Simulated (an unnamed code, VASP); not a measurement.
Ge2F3 in VASP and in the unnamed code

```xyz
5
Lattice="4.5707 0.0000 0.0000 -2.2853 3.9583 0.0000 0.0000 0.0000 4.2184" Properties=species:S:1:pos:R:3 pbc="T T T"
Ge    0.0000    0.0000    3.2243
Ge    0.0000    0.0000    0.9941
F     2.2853    0.0000    0.0000
F    -1.1427    1.9792    0.0000
F     1.1427    1.9792    0.0000
```

Alike in both runs: task relaxation of cell and atoms; functional PBE; k mesh 6 × 6 × 4; occupations gaussian, width 0.1 eV; no spin polarisation.

|  | VASP | unnamed code |
| --- | --- | --- |
| version | VASP 6.6.1 | unnamed code |
| potentials or method | VASP PAW PBE potentials, release 64 (Ge_d, F), cutoff 600 eV | scalar-relativistic, plane waves, PAW |
| valence electrons in the cell | 49 | 49 |

```csv
,VASP,unnamed code,unnamed code less VASP
"gap on the k mesh at the Fermi level, each at its own relaxed structure (eV)",none,none,-
relaxed volume (Å³/atom),19.63,20.68,+1.051
relaxed length of the cell vector where the two differ most in proportion (Å),5.299,5.564,+0.2648
```

A gap of «none» marks a metal or a gap that the smearing closes. One of these differences is far larger than is usual between the two programs; its cause wasn't traced.

The k mesh is coarse, so the values compare programs but aren't converged. Noted on VASP's run: the volume moved by over 15 %.

How long it took:

- unnamed code: 67 s of wall time on 1 thread of an Arm Neoverse V1, started by `dft run input.yaml --threads 1 --pin off --max-ram 2560MiB --backend cpu --events-out ev --progress --plain --runs-dir out`.

Each time is that of a single run on a shared host, so it is rough. The unnamed code's time covers its whole relaxation, of 16 steps. The unnamed code was a development build.
